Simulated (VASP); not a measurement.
# YS in VASP: further runs, part 3 of 3

VASP 6.6.1. The steps go on from the part before.

## (5) Electric field gradients, LDA (equal xy, yz and zx shear strains of -1 %)

File INCAR:

```
SYSTEM = YS
  PREC = Accurate
  ENCUT = 400
  EDIFF = 1E-8
  ISMEAR = -1
  SIGMA = 0.01
  LREAL = .False.
  LASPH = .True.
  NELM = 120
  ALGO = Normal
  ISIF = 2
  LWAVE = .False.
  LCHARG = .False.
  LEFG = .True.
  NBANDS = 16
  GGA_COMPAT = .False.
```

File KPOINTS:

```
Automatic mesh
0
Gamma
  8 8 8
  0 0 0
```

File POSCAR:

```
YS
1.0
   -0.0274365000      2.7299317500      2.7299317500
    2.7299317500     -0.0274365000      2.7299317500
    2.7299317500      2.7299317500     -0.0274365000
Y S
1 1
Direct
    0.5000000000      0.5000000000      0.5000000000
    0.0000000000      0.0000000000      0.0000000000
```

Potentials or basis: VASP PAW LDA potentials, release 64 (Y_sv, S).

Command:

```
$ cat potpaw_LDA.64/Y_sv/POTCAR potpaw_LDA.64/S/POTCAR > POTCAR
$ mpirun -np 1 vasp_std > vasp.out
```

OUTCAR:

```text
SYSTEM = YS
   PREC = Accurate
   ENCUT = 400
   EDIFF = 1E-8
   ISMEAR = -1
   LREAL = .False.
   LASPH = .True.
   NELM = 120
   ISIF = 2

 ion  position               nearest neighbor table
   1  0.500  0.500  0.500-   2 2.74   2 2.74   2 2.74   2 2.74   2 2.74   2 2.74
   2  0.000  0.000  0.000-   1 2.74   1 2.74   1 2.74   1 2.74   1 2.74   1 2.74

  LATTYP: Found a trigonal (rhomboedric) cell.
 ALAT       =     3.8608039941
 COS(alpha) =     0.4899250057

  Lattice vectors:

 A1 = (  -0.0274365000,   2.7299317500,   2.7299317500)
 A2 = (   2.7299317500,  -0.0274365000,   2.7299317500)
 A3 = (   2.7299317500,   2.7299317500,  -0.0274365000)

Analysis of symmetry for initial positions (statically):
=====================================================================
 Subroutine PRICEL returns:
 Original cell was already a primitive cell.

 Routine SETGRP: Setting up the symmetry group for a
 trigonal (rhombohedral) supercell.

 Subroutine GETGRP returns: Found 12 space group operations
 (whereof 12 operations were pure point group operations)
 out of a pool of 12 trial point group operations.

The static configuration has the point symmetry D_3d.

Analysis of symmetry for dynamics (positions and initial velocities):
=====================================================================
 Subroutine PRICEL returns:
 Original cell was already a primitive cell.

 Routine SETGRP: Setting up the symmetry group for a
 trigonal (rhombohedral) supercell.

 Subroutine GETGRP returns: Found 12 space group operations
 (whereof 12 operations were pure point group operations)
 out of a pool of 12 trial point group operations.

The dynamic configuration has the point symmetry D_3d.

 Subroutine INISYM returns: Found 12 space group operations
 (whereof 12 operations are pure point group operations),
 and found     1 'primitive' translations

----------------------------------------------------------------------------------------

                                     Primitive cell

  volume of cell :      41.3032

  direct lattice vectors                    reciprocal lattice vectors
    -0.027436500  2.729931750  2.729931750    -0.180416507  0.182248146  0.182248146
     2.729931750 -0.027436500  2.729931750     0.182248146 -0.180416507  0.182248146
     2.729931750  2.729931750 -0.027436500     0.182248146  0.182248146 -0.180416507

  length of vectors
     3.860803994  3.860803994  3.860803994     0.314609106  0.314609106  0.314609106

  position of ions in fractional coordinates (direct lattice)
     0.500000000  0.500000000  0.500000000
     0.000000000  0.000000000  0.000000000

  ion indices of the primitive-cell ions
   primitive index   ion index
                 1           1
                 2           2

----------------------------------------------------------------------------------------

 KPOINTS: Automatic mesh

Automatic generation of k-mesh.
 Grid dimensions read from file:
[... 73 lines left out ...]
   POTIM  = 0.5000    time-step for ionic-motion
   TEBEG  =    0.0;   TEEND  =   0.0 temperature during run
   PSTRESS=    0.0 pullay stress
   NELECT =      17.0000    total number of electrons
   NUPDOWN=      -1.0000    fix difference up-down
   EMIN   =  10.00;   EMAX   =-10.00  energy-range for DOS
   EFERMI =   0.00;   METHOD = LEGACY
   ISMEAR =    -1;   SIGMA  =   0.01  broadening in eV -4-tet -1-fermi 0-gaus
   EFERMI_NEDOS =   21; number of points for ismear=-14 and -15
   IALGO  =     38    algorithm
   IMIX   =      4    mixing-type and parameters
     AMIX     =   0.40;   BMIX     =  1.00
     AMIX_MAG =   1.60;   BMIX_MAG =  1.00
  volume/ion in A,a.u.               =      20.65       139.36
  Fermi-wavevector in a.u.,A,eV,Ry     =   1.217765  2.301241 20.176766  1.482950
  Thomas-Fermi vector in A             =   2.353074
   LORBIT       =      0    0 simple, 1 ext, 2 COOP (PROOUT), +10 PAW based schemes
   GGA     = CA    functional components
   LHFCALC =     F    Hartree Fock is set to
   AEXX    =    0.0000 exact exchange contribution
   IVDW    =     0    specifies the selected vdW correction
   LEPSILON=     F    determine dielectric tensor
   LRPA    =     F    only Hartree local field effects (RPA)
 non-spin polarized calculation
  energy-cutoff  :      400.00
  volume of cell :       41.30
 maximum number of plane-waves:       762
 NGX is ok and might be reduce to    28

 number of electron      17.0000000 magnetization

 Free energy of the ion-electron system (eV)
  ---------------------------------------------------
  ext. energy  EPLUGINS =         0.00000000
  ---------------------------------------------------
  free energy    TOTEN  =       -16.01523206 eV

  energy without entropy =      -16.01470523  energy(sigma->0) =      -16.01496864

 E-fermi :   6.6482     XC(G=0): -10.7863

 val. band max:        6.6397390603   @ k =   0.3750   0.3750   0.2500
 cond. band min:       6.6500771641   @ k =   0.3750   0.1250  -0.0000
 fundamental gap:      0.0103381038
 Fermi energy:         6.6482261137

 k-point     1 :       0.0000    0.0000    0.0000
  band No.  band energies     occupation
      1     -36.4409      2.00000
      2     -16.5039      2.00000
      3     -16.5039      2.00000
      4     -16.4925      2.00000
      5      -8.3388      2.00000
      6       3.2965      2.00000
[... 433 lines left out ...]
      3     -16.5650      2.00000
      4     -16.5179      2.00000
      5      -7.4967      2.00000
      6       0.5720      2.00000
[... 8 lines left out ...]
     15      14.6952      0.00000
     16      15.1271      0.00000

 [... further k-points ...]

------------------------ aborting loop because EDIFF is reached ----------------------------------------

  FORCE on cell =-STRESS in cart. coord.  units (eV):
  Direction    XX          YY          ZZ          XY          YZ          ZX
  --------------------------------------------------------------------------------------
  -------------------------------------------------------------------------------------
  Total       -0.9711858     -0.9711858     -0.9711858      0.0714034      0.0714034      0.0714034
  in kB      -37.6729341    -37.6729341    -37.6729341      2.7697841      2.7697841      2.7697841
  external PRESSURE =     -37.6729341 kB  Pullay stress =       0.0000000 kB

 VOLUME and BASIS-vectors are now :
 -----------------------------------------------------------------------------
  energy-cutoff  :      400.00
  volume of cell :       41.30
      direct lattice vectors                 reciprocal lattice vectors
    -0.027436500  2.729931750  2.729931750    -0.180416507  0.182248146  0.182248146
     2.729931750 -0.027436500  2.729931750     0.182248146 -0.180416507  0.182248146
     2.729931750  2.729931750 -0.027436500     0.182248146  0.182248146 -0.180416507

 POSITION                                       TOTAL-FORCE (eV/Angst)
 -----------------------------------------------------------------------------------
      2.71621      2.71621      2.71621         0.000000      0.000000      0.000000
      0.00000      0.00000      0.00000        -0.000000      0.000000     -0.000000
 -----------------------------------------------------------------------------------
    total drift:                                0.000000      0.000000      0.000000

  FREE ENERGIE OF THE ION-ELECTRON SYSTEM (eV)
  ---------------------------------------------------
  free  energy   TOTEN  =       -16.0152320585 eV

  energy  without entropy=      -16.0147052263  energy(sigma->0) =      -16.01496864

 Electric field gradients (V/A^2)
---------------------------------------------------------------------
 ion       V_xx      V_yy      V_zz      V_xy      V_xz      V_yz
---------------------------------------------------------------------
   1       0.000     0.000    -0.000     0.774     0.774     0.774
   2       0.000     0.000    -0.000    -0.981    -0.981    -0.981
---------------------------------------------------------------------

 Electric field gradients after diagonalization (V/A^2)
 (convention: |V_zz| > |V_xx| > |V_yy|)
----------------------------------------------------------------------
 ion       V_xx      V_yy      V_zz     asymmetry (V_yy - V_xx)/ V_zz
----------------------------------------------------------------------
   1      -0.774    -0.774     1.548       0.000
   2       0.981     0.981    -1.962       0.000
----------------------------------------------------------------------

           NMR quadrupolar parameters

 Cq : quadrupolar parameter    Cq=e*Q*V_zz/h
 eta: asymmetry parameters     (V_yy - V_xx)/ V_zz
 Q  : nuclear electric quadrupole moment in mb (millibarn)
----------------------------------------------------------------------
 ion       Cq(MHz)       eta       Q (mb)
----------------------------------------------------------------------
   1       0.004       0.000       1.000
   2      -0.005       0.000       1.000
----------------------------------------------------------------------
```

stdout:

```text
POSCAR found type information on POSCAR Y S
 POSCAR found :  2 types and       2 ions
 scaLAPACK will be used
 LDA part: xc-table for (Slater(with rela. corr.)+CA(PZ))
 , standard interpolation
 POSCAR, INCAR and KPOINTS ok, starting setup
 FFT: planning ... GRIDC
 FFT: planning ... GRID_SOFT
 FFT: planning ... GRID
 WAVECAR not read
 entering main loop
ion   1

ion   2
```

It took 29 s on 1 thread of Intel Xeon 8481C, shared host; peak memory 0.17 GiB.

What came out:

* Free energy: -16.0152 eV
* Pressure: -3.8 GPa
* Band gap on the k mesh: zero (an odd number of electrons rules out a gap without spin polarisation)
* Largest electric field gradient by atom: Y +1.5; S -2.0 V/Å²

Electric field gradients, principal values (V/Å²):
| atom | least | middle | greatest (by size) |
| --- | --- | --- | --- |
| 1 Y | -0.774 | -0.774 | 1.548 |
| 2 S | 0.981 | 0.981 | -1.962 |

Caveat: the cell differs from its parent crystal (equal xy, yz and zx shear strains of -1 %); the cell stands under tension; without QUAD_EFG the Cq values of the log hold for a quadrupole moment of 1 mb, not for the nuclei; an odd number of electrons without spin polarisation forces a metal; a magnetic or distorted state may lie lower.

## (6) Electric field gradients, LDA (equal xy, yz and zx shear strains of +1 %)

INCAR, as its differences from that of step 5:

```diff
@@ -13,2 +13,3 @@
   LCHARG = .False.
+  GGA = CA
   LEFG = .True.
```

KPOINTS is that of step 5.

File POSCAR:

```
YS
1.0
    0.0274365000      2.7573682500      2.7573682500
    2.7573682500      0.0274365000      2.7573682500
    2.7573682500      2.7573682500      0.0274365000
Y S
1 1
Direct
    0.5000000000      0.5000000000      0.5000000000
    0.0000000000      0.0000000000      0.0000000000
```

Potentials or basis: VASP PAW LDA potentials, release 64 (Y_sv, S).

Command:

```
$ cat potpaw_LDA.64/Y_sv/POTCAR potpaw_LDA.64/S/POTCAR > POTCAR
$ mpirun -np 1 vasp_std > vasp.out
```

OUTCAR:

```text
SYSTEM = YS
   PREC = Accurate
   ENCUT = 400
   EDIFF = 1E-8
   ISMEAR = -1
   LREAL = .False.
   LASPH = .True.
   NELM = 120
   ISIF = 2
   GGA = CA

 ion  position               nearest neighbor table
   1  0.500  0.500  0.500-   2 2.74   2 2.74   2 2.74   2 2.74   2 2.74   2 2.74
   2  0.000  0.000  0.000-   1 2.74   1 2.74   1 2.74   1 2.74   1 2.74   1 2.74

  LATTYP: Found a trigonal (rhomboedric) cell.
 ALAT       =     3.8996040945
 COS(alpha) =     0.5099250056

  Lattice vectors:

 A1 = (   0.0274365000,   2.7573682500,   2.7573682500)
[... 670 lines left out ...]
  free  energy   TOTEN  =       -16.0157687734 eV

  energy  without entropy=      -16.0154706816  energy(sigma->0) =      -16.01561973

 Electric field gradients (V/A^2)
---------------------------------------------------------------------
 ion       V_xx      V_yy      V_zz      V_xy      V_xz      V_yz
---------------------------------------------------------------------
   1      -0.000    -0.000     0.000    -1.036    -1.036    -1.036
   2       0.000     0.000    -0.000     0.945     0.945     0.945
---------------------------------------------------------------------

 Electric field gradients after diagonalization (V/A^2)
 (convention: |V_zz| > |V_xx| > |V_yy|)
----------------------------------------------------------------------
 ion       V_xx      V_yy      V_zz     asymmetry (V_yy - V_xx)/ V_zz
----------------------------------------------------------------------
   1       1.036     1.036    -2.073       0.000
   2      -0.945    -0.945     1.890       0.000
----------------------------------------------------------------------

           NMR quadrupolar parameters

 Cq : quadrupolar parameter    Cq=e*Q*V_zz/h
 eta: asymmetry parameters     (V_yy - V_xx)/ V_zz
 Q  : nuclear electric quadrupole moment in mb (millibarn)
----------------------------------------------------------------------
 ion       Cq(MHz)       eta       Q (mb)
----------------------------------------------------------------------
   1      -0.005       0.000       1.000
   2       0.005       0.000       1.000
----------------------------------------------------------------------
```

It took 35 s on 1 thread of Intel Xeon 8481C, shared host; peak memory 0.17 GiB.

What came out:

- Free energy: -16.0158 eV
- Pressure: -3.8 GPa
- Band gap on the k mesh: zero (an odd number of electrons rules out a gap without spin polarisation)
- Largest electric field gradient by atom: Y -2.1; S +1.9 V/Å²

Electric field gradients, principal values (V/Å²):
```tsv
atom	least	middle	greatest (by size)
1 Y	1.036	1.036	-2.073
2 S	-0.945	-0.945	1.890
```

Caveat: the cell differs from its parent crystal (equal xy, yz and zx shear strains of +1 %); the cell stands under tension; without QUAD_EFG the Cq values of the log hold for a quadrupole moment of 1 mb, not for the nuclei; an odd number of electrons without spin polarisation forces a metal; a magnetic or distorted state may lie lower.

## (7) Summary

```tsv
cell	gap on the mesh (eV)	pressure (GPa)
a = 3.842, b = 3.842, c = 3.803 Å, angles 60.3, 60.3, 59.3°, 2 atoms	none	0.5
a = 3.842 Å, angles 61.3°, 2 atoms	none	-3.7
a = 3.861 Å, angles 60.7°, 2 atoms	none	-3.8
a = 3.900 Å, angles 59.3°, 2 atoms	none	-3.8
```

Alike in all rows: task electric field gradients; level LDA; potentials or basis VASP PAW LDA potentials, release 64 (Y_sv, S); no spin polarisation; k mesh 8 × 8 × 8; cutoff (eV) 400; smearing fermi-dirac 0.01 eV.

Caveats: an odd number of electrons without spin polarisation forces a metal; a magnetic or distorted state may lie lower; the cell stands under tension (at least some runs); the stress differs along the axes, from -3 to 2 GPa (at least some runs).

Total energies depend on the potentials used, so only differences within one code and one set of settings carry meaning.

The gap in the log of VASP goes by the Fermi energy; the results here count the filled bands.